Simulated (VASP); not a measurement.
A run of VASP 6.6.1 is set up as follows.

INCAR

```
SYSTEM = InSb
PREC = Accurate ; ENCUT = 520
EDIFF = 1E-8 ; ISMEAR = -1
SIGMA = 0.03 ; LREAL = .FALSE.
LASPH = .TRUE. ; NELM = 150
ALGO = Normal ; ISIF = 2
LWAVE = .FALSE. ; LCHARG = .FALSE.
LNONCOLLINEAR = .TRUE. ; MAGMOM = 0 0 0 0 0 0
LORBIT = 11 ; LSORBIT = .TRUE.
GGA_COMPAT = .FALSE. ; LORBMOM = .TRUE.
GGA = PE ; LEFG = .TRUE.
NBANDS = 30
```

Contents of KPOINTS:

```
Automatic mesh
0
G
  10 10 10
  0 0 0
```

Contents of POSCAR:

```
InSb
1.0
    0.0000000000      3.2391000000      3.2391000000
    3.2391000000      0.0000000000      3.2391000000
    3.2391000000      3.2391000000      0.0000000000
In Sb
1 1
Direct
    0.0000000000      0.0000000000      0.0000000000
    0.7500000000      0.7500000000      0.7500000000
```

Potentials or basis: VASP PAW PBE potentials, release 64 (In_d, Sb).

Command:

```console
$ cat potpaw_PBE.64/In_d/POTCAR potpaw_PBE.64/Sb/POTCAR > POTCAR
$ mpirun -np 1 vasp_ncl > vasp.out
```

Question: Estimate the net moment.

Answer: 0.00 μB per cell.

Question: What does it give for the pressure?

Answer: 3.1 GPa.

Moments on the atoms (μB; x, y, z):
```
In  0.00 0.00 0.00
Sb  0.00 0.00 0.00
```

Caveat: the cell stands under pressure.

Run time: the VASP run behind this (2 atoms in its input) took 7.2 min of wall time on one MPI rank of AMD EPYC 7R13 (Zen 3). The host was shared with other jobs.
